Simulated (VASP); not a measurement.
# Ni (P6_3/mmc) in VASP: a series of runs, part 3 of 3

VASP 6.6.1.

### Step 6. Single point, revPBE (volume scaled by 0.92)

Contents of INCAR:

```
  PREC = Accurate
  ENCUT = 520
  EDIFF = 1E-6
  ISMEAR = -1
  SIGMA = 0.1
  LREAL = False
  LASPH = True
  NELM = 60
  ALGO = Normal
  ISIF = 2
  LWAVE = False
  LCHARG = False
  GGA = RE
  NBANDS = 17
```

Contents of KPOINTS:

```
Automatic mesh
0
Gamma
  16 16 9
```

Contents of POSCAR:

```
Ni
1.0
    2.4312886336      0.0000000000      0.0000000000
   -1.2156443168      2.1055577206      0.0000000000
    0.0000000000      0.0000000000      3.9969229677
Ni
2
Direct
    0.3333333333      0.6666666667      0.2500000000
    0.6666666667      0.3333333333      0.7500000000
```

Potentials or basis: VASP PAW PBE potentials, release 64 (Ni).

On the command line:

```
cat potpaw_PBE.64/Ni/POTCAR > POTCAR
mpirun -np 1 vasp_std > vasp.out
```

OUTCAR:

```text
PREC = Accurate
   ENCUT = 520
   EDIFF = 1E-6
   ISMEAR = -1
   LREAL = False
   LASPH = True
   NELM = 60
   ISIF = 2
   GGA = RE

 ion  position               nearest neighbor table
   1  0.333  0.667  0.250-   2 2.44   2 2.44   2 2.44   2 2.44   2 2.44   2 2.44
   2  0.667  0.333  0.750-   1 2.44   1 2.44   1 2.44   1 2.44   1 2.44   1 2.44

  LATTYP: Found a hexagonal cell.
 ALAT       =     2.4312886336
 C/A-ratio  =     1.6439524754

  Lattice vectors:

 A1 = (   2.4312886336,   0.0000000000,   0.0000000000)
[... 650 lines left out ...]
      4       7.0315      2.00000
      5       7.9839      2.00000
      6       8.4098      2.00000
[... 9 lines left out ...]
     16      28.0833      0.00000
     17      29.6353      0.00000

 [... further k-points ...]
[... 5 lines left out ...]
  --------------------------------------------------------------------------------------
  -------------------------------------------------------------------------------------
  Total        2.4289642      2.4289642      2.4230410      0.0000000     -0.0000000      0.0000000
  in kB      190.1963837    190.1963837    189.7325766      0.0000000     -0.0000000      0.0000000
  external PRESSURE =     190.0417814 kB  Pullay stress =       0.0000000 kB

 VOLUME and BASIS-vectors are now :
 -----------------------------------------------------------------------------
  energy-cutoff  :      520.00
  volume of cell :       20.46
      direct lattice vectors                 reciprocal lattice vectors
     2.431288634  0.000000000  0.000000000     0.411304518  0.237466774  0.000000000
    -1.215644317  2.105557721  0.000000000     0.000000000  0.474933549  0.000000000
     0.000000000  0.000000000  3.996922968     0.000000000  0.000000000  0.250192463

 POSITION                                       TOTAL-FORCE (eV/Angst)
 -----------------------------------------------------------------------------------
     -0.00000      1.40371      0.99923        -0.000000      0.000000      0.000000
      1.21564      0.70185      2.99769         0.000000     -0.000000      0.000000
 -----------------------------------------------------------------------------------
    total drift:                               -0.000000     -0.000000     -0.000000

  FREE ENERGIE OF THE ION-ELECTRON SYSTEM (eV)
  ---------------------------------------------------
  free  energy   TOTEN  =        -9.9687132192 eV

  energy  without entropy=       -9.7858292411  energy(sigma->0) =       -9.87727123
```

OSZICAR:

```text
N       E                     dE             d eps       ncg     rms          rms(c)
DAV:   1     0.845518444722E+02    0.84552E+02   -0.96522E+03  5412   0.174E+03
DAV:   2    -0.897432463519E+01   -0.93526E+02   -0.87968E+02  5104   0.252E+02
DAV:   3    -0.118544600185E+02   -0.28801E+01   -0.28170E+01  5800   0.578E+01
DAV:   4    -0.118874688342E+02   -0.33009E-01   -0.32996E-01  6388   0.532E+00
DAV:   5    -0.118882363325E+02   -0.76750E-03   -0.76747E-03  5877   0.754E-01    0.143E+01
DAV:   6    -0.104912975800E+02    0.13969E+01   -0.86513E+00  5298   0.655E+01    0.756E+00
DAV:   7    -0.100073015550E+02    0.48400E+00   -0.16494E+00  5520   0.262E+01    0.290E+00
DAV:   8    -0.997141565204E+01    0.35886E-01   -0.14308E-02  7870   0.234E+00    0.713E-01
DAV:   9    -0.996868818540E+01    0.27275E-02   -0.10134E-03  7499   0.355E-01    0.601E-02
DAV:  10    -0.996871241780E+01   -0.24232E-04   -0.53266E-05  5591   0.806E-02    0.310E-02
DAV:  11    -0.996871321922E+01   -0.80141E-06   -0.24588E-06  6175   0.154E-02
   1 F= -.99687132E+01 E0= -.98772712E+01  d E =-.182884E+00
```

stdout:

```text
POSCAR found type information on POSCAR Ni
 POSCAR found :  1 types and       2 ions
 scaLAPACK will be used
 -----------------------------------------------------------------------------
|                                                                             |
|                                                                             |
|     You enforced a specific xc type in the INCAR file but a different       |
|     I HOPE YOU KNOW WHAT YOU ARE DOING!                                     |
|                                                                             |
 -----------------------------------------------------------------------------

 LDA part: xc-table for (Slater+PW92), standard interpolation
 POSCAR, INCAR and KPOINTS ok, starting setup
 FFT: planning ... GRIDC
 FFT: planning ... GRID_SOFT
 FFT: planning ... GRID
 WAVECAR not read
 entering main loop
```

It took 30 s on 1 thread of AMD EPYC 9R45 (Zen 5), shared host; peak memory 0.12 GiB.

Results:

```yaml
Free_energy: -9.9687 eV
Pressure: 19.0 GPa
Band_gap_on_the_k_mesh: zero (band 10 reaches 10.35 eV, above the bottom of band 11 at 9.81 eV)
```

Levels at points of the mesh, in eV from the Fermi level:
```
           k point  band 6  band 7  band 8  band 9  band 10  band 11  band 12  band 13  band 14  band 15
(0.00, 0.00, 0.00)   -1.68   -1.68   -1.22   -1.22    -0.37    -0.18    -0.18     6.40    23.22    25.87
(0.50, 0.00, 0.00)   -2.00   -1.65   -0.04    0.02     0.10     1.65     3.63     9.93    10.57    13.09
```

Caveat: the PAW data sets were made with another functional, which shifts forces and pressure a little; the run has no spin polarisation. Spin polarisation is off, so any magnetic state and its effect on volume and gap are missing.

### Step 7. Summary

| task | spin | cell | k mesh | cutoff (eV) | smearing | gap on the mesh (eV) | pressure (GPa) | moment (μB) |
| --- | --- | --- | --- | --- | --- | --- | --- | --- |
| single point | collinear, ferromagnetic start | a = 2.473, b = 2.473, c = 4.050 Å, angles 90.0, 90.0, 120.0°, 2 atoms | 16 × 16 × 9 | 520 | fermi-dirac 0.05 eV | none | 7.8 | 1.22 |
| relaxation of cell and atoms | collinear, ferromagnetic start | relaxed from a = 2.492, b = 2.492, c = 4.069 Å, angles 90.0, 90.0, 120.0°, 2 atoms | 14 × 14 × 8 | 600 | fermi-dirac 0.05 eV | none | 0.0 | 1.32 |
| single point | off | a = 2.500, b = 2.500, c = 4.110 Å, angles 90.0, 90.0, 120.0°, 2 atoms | 14 × 14 × 8 | 520 | fermi-dirac 0.1 eV | none | 0.2 | - |
| single point | off | a = 2.396, b = 2.396, c = 3.938 Å, angles 90.0, 90.0, 120.0°, 2 atoms | 16 × 16 × 9 | 520 | fermi-dirac 0.1 eV | none | 32.3 | - |
| single point | off | a = 2.431, b = 2.431, c = 3.997 Å, angles 90.0, 90.0, 120.0°, 2 atoms | 16 × 16 × 9 | 520 | fermi-dirac 0.1 eV | none | 19.0 | - |

Alike in all rows: level revPBE; potentials or basis VASP PAW PBE potentials, release 64 (Ni).

Caveats: the PAW data sets were made with another functional, which shifts forces and pressure a little.

Total energies depend on the potentials used, so only differences within one code and one set of settings carry meaning.
